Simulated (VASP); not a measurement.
Runs of VASP 6.6.1 on KCl. The structure is cubic, space group Fm-3m (No. 225). The conventional cell has a = 6.293 Å, b = 6.293 Å, c = 6.293 Å, α = 90.00°, β = 90.00°, γ = 90.00°. Within 4.1 Å of K (site symmetry m-3m) lie 6 Cl at 3.15 Å. Within 4.1 Å of Cl (site symmetry m-3m) lie 6 K at 3.15 Å. 

| k mesh | gap on the mesh (eV) | pressure (GPa) |
| --- | --- | --- |
| 3 × 3 × 3 | (a) | 0.2 |
| 2 × 2 × 2 | 5.15 | 0.6 |
| 4 × 4 × 4 | 5.19 | 0.2 |
| 5 × 5 × 5 | 5.19 | 0.2 |

Alike in all rows: task single point; level PBE+D4; potentials or basis VASP PAW PBE potentials, release 64 (K_sv, Cl); no spin polarisation; cell as given; cutoff (eV) 500; smearing gaussian 0.01 eV.

Problem. Fill in the values left out.

Solution. (a) 5.18.

Caveats: some runs use coarse meshes.

Time and hardware: 4 timed runs behind this (PBE+D4 single point; inputs of 2 atoms) took 8.5 to 14 s of wall time each, on one MPI rank of AMD EPYC 7R43 (Zen 3). Launch command: `mpirun -np 1 vasp_std > vasp.out`. The hosts were shared with other jobs.
